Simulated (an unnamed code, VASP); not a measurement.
**ZrS2: VASP beside the unnamed code**

The input INCAR:

```
ALGO = Normal
DIPOL = 0.5 0.5 0.625
EDIFF = 1E-6
ENCUT = 400
GGA = PS
GGA_COMPAT = F
IDIPOL = 3
ISIF = 2
ISMEAR = 0
IVDW = 12
LASPH = T
LCHARG = F
LDIPOL = T
LREAL = F
LWAVE = F
NBANDS = 46
NELM = 120
NELMDL = -8
PREC = Accurate
SIGMA = 0.04
```

KPOINTS

```
k-points
0
Gamma
  6 6 1
```

POSCAR

```
ZrS2
1.0
    6.2411640527      0.0000000000      0.0000000000
   -3.1205820264      5.4050066188      0.0000000000
    0.0000000000      0.0000000000     24.2400000000
S Zr
6 3
Direct
    0.6666670000      0.6666670000      0.5653768906
    0.3354361662      0.9963833451      0.5653570002
    1.0057236763      0.3354811061      0.5653532487
    0.3363362305      0.3307380938      0.6854561687
    1.0000298747      0.6657209054      0.6854540777
    0.6713387117      1.0020921021      0.6854563860
    0.3359125006      0.6661839955      0.6268035598
    0.0025725374     -0.0004776449      0.6248369550
    0.6692286961      0.3328434996      0.6242412382
```

Input for the unnamed code:

```yaml
crystal:
  lattice:
    - [6.2411640527, 0.0, 0.0]
    - [-3.1205820264, 5.4050066188, 0.0]
    - [0.0, 0.0, 24.24]
  atoms:
    - { symbol: S, position: [0.666667, 0.666667, 0.5653768906] }
    - { symbol: S, position: [0.3354361662, 0.9963833451, 0.5653570002] }
    - { symbol: S, position: [1.0057236763, 0.3354811061, 0.5653532487] }
    - { symbol: Zr, position: [0.3359125006, 0.6661839955, 0.6268035598] }
    - { symbol: Zr, position: [0.0025725374, -0.0004776449, 0.624836955] }
    - { symbol: Zr, position: [0.6692286961, 0.3328434996, 0.6242412382] }
    - { symbol: S, position: [0.3363362305, 0.3307380938, 0.6854561687] }
    - { symbol: S, position: [1.0000298747, 0.6657209054, 0.6854540777] }
    - { symbol: S, position: [0.6713387117, 1.0020921021, 0.685456386] }
basis:
  ecutwfc: 420
kpoints:
  mp_grid: { grid: [6, 6, 1] }
hamiltonian:
  xc: pbesol
  dispersion: d3bj
  pseudopotentials: { kind: paw, paw: { folder: soft_1 } }
scf:
  occupations: { method: gaussian, width: 0.04 }
  n_extra_bands: 9
  max_iter: 160
output:
  forces: true
  eigenvalues: true
  write_density: true
  write_potential: true
  elf: true
  volumetric_format: npy
efield:
  axis: 3
  dipole_correction: true
```

Alike in both runs: task single point; functional PBEsol; dispersion D3(BJ); k mesh 6 × 6 × 1; occupations gaussian, width 0.04 eV; no spin polarisation.

|  | VASP | unnamed code |
| --- | --- | --- |
| version | VASP 6.6.1 | unnamed code |
| potentials or method | VASP PAW PBE potentials, release 64 (S, Zr_sv), cutoff 400 eV | scalar-relativistic, plane waves, PAW |
| valence electrons in the cell | 72 | 72 |

The unnamed code gave:

| Quantity | Value |
| --- | --- |
| gap on the k mesh at the Fermi level (eV) | 0.96 |
| least direct gap on the mesh (eV) | 1.54 |
| rms of the force components (eV/Å) | 0.030 |

Question: What did VASP give for the same quantities?

Answer: gap on the k mesh at the Fermi level (eV): 0.96; least direct gap on the mesh (eV): 1.54; rms of the force components (eV/Å): 0.037.

VASP's potentials were made for PBE, not for PBEsol, and the unnamed code warns of the same on its side.

Cost of the runs:

- unnamed code: 33 s of wall time on 2 threads of an AMD EPYC 7R13 (Zen 3), started by `dft run input.yaml --threads 2 --pin off --max-ram 22528MiB --backend cpu --events-out ev --progress --plain --runs-dir out`.

Each time is that of a single run on a shared host, so it is rough. A time includes anything else that the run computed. The unnamed code was a development build.
